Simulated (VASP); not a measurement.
# Ti16AlN14 (a cell with a defect) in VASP: single point with PBE

Aim: the single point of Ti16AlN14 (a cell with a defect) with PBE.

Everything below comes from runs of VASP 6.6.1. Logs are shortened: lines on timing, memory, paths and dates and some standing lists are left out, and cuts for length are marked.

## (1) The cell of the first run

The cell holds a defect, 31 atoms: a = 7.355 Å, b = 7.355 Å, c = 7.355 Å, α = 109.47°, β = 109.47°, γ = 109.47°.

## (2) Single point, PBE

Input file INCAR:

```
SYSTEM = Ti16AlN14
PREC = Accurate
ENCUT = 520
EDIFF = 1E-6
ISMEAR = 1
SIGMA = 0.1
LREAL = Auto
LASPH = .True.
NELM = 120
ALGO = Normal
ISIF = 2
LWAVE = .False.
LCHARG = .True.
GGA = PE
LELF = .True.
LVHAR = .True.
NBANDS = 154
GGA_COMPAT = .False.
```

Input file KPOINTS:

```
Automatic mesh
0
Gamma
  2 2 2
  0 0 0
```

Input file POSCAR:

```
Ti16AlN14
1.0
   -4.2465873400      4.2465873400      4.2465873400
    4.2465873400     -4.2465873400      4.2465873400
    4.2465873400      4.2465873400     -4.2465873400
Ti N Al
16 14 1
Direct
   -0.0095708500     -0.0103757200     -0.0129744100
    0.0172049100      0.2732775100      0.7629203200
   -0.0081697600      0.4901582600      0.4875567300
    0.0171988500      0.7655322100      0.2706787000
    0.2531924300      0.0009107400      0.7339359600
    0.2608510100      0.2600920700      0.5074642700
    0.2608521500      0.5100687400      0.2575052800
    0.2531768500      0.7365179400     -0.0016978700
    0.5122861300      0.0200341400      0.5006725200
    0.4521500900      0.1870731000      0.1844917500
    0.5122909400      0.5032658000      0.0174574900
    0.4822574200      0.7418961200      0.7393028000
    0.7501091800      0.0034766900      0.2446011500
    0.7501214500      0.2472111600      0.0008790100
    0.7750338200      0.5088870900      0.8204893000
    0.7750453500      0.8230904600      0.5062918300
    0.0175312000      0.0146733200      0.4950987700
    0.0175234600      0.4976915700      0.0120711800
   -0.0803050400      0.7098381100      0.7072500200
    0.2435822600     -0.0052067600      0.2406380300
    0.2435798400      0.2432326900     -0.0078035000
    0.2526742400      0.5008942000      0.7494698500
    0.2526722800      0.7520745000      0.4983012500
    0.5141840900     -0.0045290200     -0.0071305300
    0.5022677100      0.2450162000      0.7502796700
    0.5022718400      0.7528785500      0.2424154400
    0.7547936300      0.0118822400      0.7520231200
    0.7513901200      0.2537732500      0.4957562800
    0.7513861500      0.4983627500      0.2511886500
    0.7547979600      0.7546202100      0.0092911000
    0.5881950000      0.5067645800      0.5041645600
```

Potentials or basis: VASP PAW PBE potentials, release 64 (Ti_sv, N, Al).

The run is started by

```console
cat potpaw_PBE.64/Ti_sv/POTCAR potpaw_PBE.64/N/POTCAR potpaw_PBE.64/Al/POTCAR > POTCAR
mpirun -np 1 vasp_std > vasp.out
```

OUTCAR:

```text
SYSTEM = Ti16AlN14
   PREC = Accurate
   ENCUT = 520
   EDIFF = 1E-6
   ISMEAR = 1
   LREAL = Auto
   LASPH = .True.
   NELM = 120
   ISIF = 2
   GGA = PE

 ion  position               nearest neighbor table
   1  0.990  0.990  0.987-  27 2.10  30 2.10  19 2.12  21 2.13  20 2.13  10 2.79
   2  0.017  0.273  0.763-  18 2.02  22 2.03  21 2.07  27 2.18  28 2.18  17 2.24  16 2.71   8 2.78
                            15 2.90
   3  0.992  0.490  0.488-  29 2.06  28 2.06  23 2.18  22 2.18  19 2.21  31 3.05
   4  0.017  0.766  0.271-  17 2.02  23 2.03  20 2.07  30 2.18  29 2.18  18 2.24  15 2.71   5 2.78
                            16 2.90
   5  0.253  0.001  0.734-  25 2.03  23 2.06  17 2.08  21 2.17  24 2.23  10 2.72   4 2.78  16 2.90
                             6 2.92
   6  0.261  0.260  0.507-  17 2.02  22 2.09  25 2.12  20 2.19  31 2.50  12 2.90   5 2.92
   7  0.261  0.510  0.258-  18 2.02  23 2.09  26 2.12  21 2.19  31 2.50  12 2.90   8 2.92
   8  0.253  0.737  0.998-  26 2.03  22 2.06  18 2.08  20 2.17  24 2.23  10 2.72   2 2.78  15 2.90
                             7 2.92
   9  0.512  0.020  0.501-  28 2.03  25 2.06  27 2.13  20 2.14  26 2.19  23 2.23  16 2.77
  10  0.452  0.187  0.184-  24 1.93  20 1.97  21 1.97  31 2.29  28 2.34  29 2.35   8 2.72   5 2.72
                             1 2.79
  11  0.512  0.503  0.017-  29 2.03  26 2.06  30 2.13  21 2.14  25 2.19  22 2.23  15 2.77
  12  0.482  0.742  0.739-  24 2.03  22 2.04  23 2.04  27 2.25  30 2.25  31 2.53   7 2.90   6 2.90

  13  0.750  0.003  0.245-  24 2.04  30 2.08  26 2.11  28 2.12  17 2.16  16 2.67
  14  0.750  0.247  0.001-  24 2.04  27 2.08  25 2.11  29 2.12  18 2.16  15 2.67
  15  0.775  0.509  0.820-  18 1.92  30 1.97  25 2.03  19 2.09  31 2.27  14 2.67   4 2.71  11 2.77
                             2 2.90   8 2.90
  16  0.775  0.823  0.506-  17 1.92  27 1.97  26 2.03  19 2.09  31 2.27  13 2.67   2 2.71   9 2.77
                             4 2.90   5 2.90
  17  0.018  0.015  0.495-  16 1.92   4 2.02   6 2.02   5 2.08  13 2.16   2 2.24
  18  0.018  0.498  0.012-  15 1.92   2 2.02   7 2.02   8 2.08  14 2.16   4 2.24
  19  0.920  0.710  0.707-  31 2.02  15 2.09  16 2.09   1 2.12   3 2.21
  20  0.244  0.995  0.241-  10 1.97   4 2.07   1 2.13   9 2.14   8 2.17   6 2.19
  21  0.244  0.243  0.992-  10 1.97   2 2.07   1 2.13  11 2.14   5 2.17   7 2.19
  22  0.253  0.501  0.749-   2 2.03  12 2.04   8 2.06   6 2.09   3 2.18  11 2.23
  23  0.253  0.752  0.498-   4 2.03  12 2.04   5 2.06   7 2.09   3 2.18   9 2.23
  24  0.514  0.995  0.993-  10 1.93  12 2.03  13 2.04  14 2.04   5 2.23   8 2.23
  25  0.502  0.245  0.750-  15 2.03   5 2.03   9 2.06  14 2.11   6 2.12  11 2.19
  26  0.502  0.753  0.242-  16 2.03   8 2.03  11 2.06  13 2.11   7 2.12   9 2.19
  27  0.755  0.012  0.752-  16 1.97  14 2.08   1 2.10   9 2.13   2 2.18  12 2.25
  28  0.751  0.254  0.496-   9 2.03   3 2.06  13 2.12   2 2.18  10 2.34  31 2.52
  29  0.751  0.498  0.251-  11 2.03   3 2.06  14 2.12   4 2.18  10 2.35  31 2.52
  30  0.755  0.755  0.009-  15 1.97  13 2.08   1 2.10  11 2.13   4 2.18  12 2.25
  31  0.588  0.507  0.504-  19 2.02  15 2.27  16 2.27  10 2.29   7 2.50   6 2.50  29 2.52  28 2.52
                            12 2.53   3 3.05

  LATTYP: Found a body centered cubic cell.
 ALAT       =     8.4931746800

[... 191 lines left out ...]
   IMIX   =      4    mixing-type and parameters
     AMIX     =   0.40;   BMIX     =  1.00
     AMIX_MAG =   1.60;   BMIX_MAG =  1.00
  volume/ion in A,a.u.               =       9.88        66.68
  Fermi-wavevector in a.u.,A,eV,Ry     =   1.559900  2.947783 33.106889  2.433288
  Thomas-Fermi vector in A             =   2.663191
   LORBIT       =      0    0 simple, 1 ext, 2 COOP (PROOUT), +10 PAW based schemes
   GGA     = PE    functional components
   LHFCALC =     F    Hartree Fock is set to
   AEXX    =    0.0000 exact exchange contribution
   IVDW    =     0    specifies the selected vdW correction
   LEPSILON=     F    determine dielectric tensor
   LRPA    =     F    only Hartree local field effects (RPA)
 non-spin polarized calculation
 Methfessel and Paxton  Order N= 1 SIGMA  =   0.10
  energy-cutoff  :      520.00
  volume of cell :      306.32
 maximum number of plane-waves:      8272
 NGX is ok and might be reduce to    56
   NGX = 27   NGY = 27   NGZ = 27

 number of electron     265.0000008 magnetization

 Free energy of the ion-electron system (eV)
  ---------------------------------------------------
  ext. energy  EPLUGINS =         0.00000000
  ---------------------------------------------------
  free energy    TOTEN  =      -288.11644350 eV

  energy without entropy =     -288.11156332  energy(sigma->0) =     -288.11481677

 E-fermi :  11.2968     XC(G=0): -12.9004

 val. band max:       11.2706655781   @ k =   0.5000  -0.0000   0.5000
 cond. band min:      11.3304301975   @ k =   0.5000  -0.0000   0.5000
 fundamental gap:      0.0597646195
 Fermi energy:        11.2967560996

 k-point     1 :       0.0000    0.0000    0.0000
  band No.  band energies     occupation
      1     -46.3883      2.00000
      2     -46.3778      2.00000
      3     -46.2913      2.00000
      4     -46.2800      2.00000
      5     -46.2315      2.00000
      6     -46.2254      2.00000
[... 1165 lines left out ...]
    143      12.5677     -0.00000
    144      12.6532     -0.00000
 [bands above 144 left out]

------------------------ aborting loop because EDIFF is reached ----------------------------------------

  FORCE on cell =-STRESS in cart. coord.  units (eV):
  Direction    XX          YY          ZZ          XY          YZ          ZX
  --------------------------------------------------------------------------------------
  -------------------------------------------------------------------------------------
  Total       29.1346619     26.6467086     26.6342339      3.1543393     -6.7638075      3.1563604
  in kB      152.3843586    139.3715022    139.3062554     16.4982858    -35.3770524     16.5088567
  external PRESSURE =     143.6873721 kB  Pullay stress =       0.0000000 kB

 VOLUME and BASIS-vectors are now :
 -----------------------------------------------------------------------------
  energy-cutoff  :      520.00
  volume of cell :      306.32
      direct lattice vectors                 reciprocal lattice vectors
    -4.246587340  4.246587340  4.246587340     0.000000000  0.117741603  0.117741603
     4.246587340 -4.246587340  4.246587340     0.117741603  0.000000000  0.117741603
     4.246587340  4.246587340 -4.246587340     0.117741603  0.117741603  0.000000000

 POSITION                                       TOTAL-FORCE (eV/Angst)
 -----------------------------------------------------------------------------------
      4.18807      4.19491      4.21698        -0.632812      0.241542      0.242832
      4.32724      2.15237     -2.00625        -1.084468      0.118401     -0.348635
     -0.05994      4.20085      4.22294         0.947756     -0.126109     -0.127505
      4.32732     -2.02840      2.17448        -1.086025     -0.361451      0.121881
      2.04539      4.18806     -2.03765         0.129148      0.409910     -0.353458
      2.15177      2.15821      0.05724        -0.526608      0.741056     -0.845351
[... 23 lines left out ...]
      0.03870      0.04021      6.37042         0.392549     -0.115259     -0.074933
      1.79518      2.48678      2.50886        -0.137003      0.177156      0.179649
 -----------------------------------------------------------------------------------
    total drift:                               -0.001583     -0.024827     -0.034481

  FREE ENERGIE OF THE ION-ELECTRON SYSTEM (eV)
  ---------------------------------------------------
  free  energy   TOTEN  =      -288.1164434994 eV

  energy  without entropy=     -288.1115633171  energy(sigma->0) =     -288.11481677
```

stdout:

```text
POSCAR found type information on POSCAR TiN Al
 POSCAR found :  3 types and      31 ions
 scaLAPACK will be used
 LDA part: xc-table for (Slater+PW92), standard interpolation
 POSCAR, INCAR and KPOINTS ok, starting setup
 FFT: planning ... GRIDC
 FFT: planning ... GRID_SOFT
 FFT: planning ... GRID
 WAVECAR not read
 entering main loop
```

It took 38 min on 1 thread of Intel Xeon 8259CL, shared host; peak memory 0.58 GiB.

Results:

| Property | Result |
| --- | --- |
| Free energy | -288.1164 eV |
| Pressure | 14.4 GPa |
| Largest force | 1.598 eV/Å |
| Band gap on the k mesh | zero (an odd number of electrons rules out a gap without spin polarisation) |

Forces in eV/Å, atoms in the order of the input:
```
Ti  -0.633  0.242  0.243
Ti  -1.084  0.118 -0.349
Ti   0.948 -0.126 -0.128
Ti  -1.086 -0.361  0.122
Ti   0.129  0.410 -0.353
Ti  -0.527  0.741 -0.845
Ti  -0.529 -0.839  0.738
Ti   0.132 -0.340  0.409
Ti  -0.547  0.100 -0.506
Ti   0.083  0.333  0.339
Ti  -0.540 -0.506  0.093
Ti   1.115  0.535  0.537
Ti  -0.508 -0.009 -0.042
Ti  -0.500 -0.051 -0.003
Ti  -0.757 -0.170 -0.160
Ti  -0.763 -0.159 -0.180
N    1.065 -0.187  0.757
N    1.065  0.757 -0.186
N    0.190  0.773  0.773
N    0.102  0.043 -0.265
N    0.102 -0.264  0.044
N    0.005 -0.048  0.229
N    0.004  0.229 -0.049
N   -0.830 -0.966 -0.966
N    0.915  0.035  0.011
N    0.914  0.012  0.034
N    0.392 -0.075 -0.114
N    0.442 -0.295  0.009
N    0.442  0.009 -0.295
N    0.393 -0.115 -0.075
Al  -0.137  0.177  0.180
```

Stress tensor (GPa, compression positive):
```
15.24  1.65  1.65
 1.65 13.94 -3.54
 1.65 -3.54 13.93
```

Caveat: the k points lie up to 0.52 Å⁻¹ apart, too coarse for converged energies and pressures of a metal.
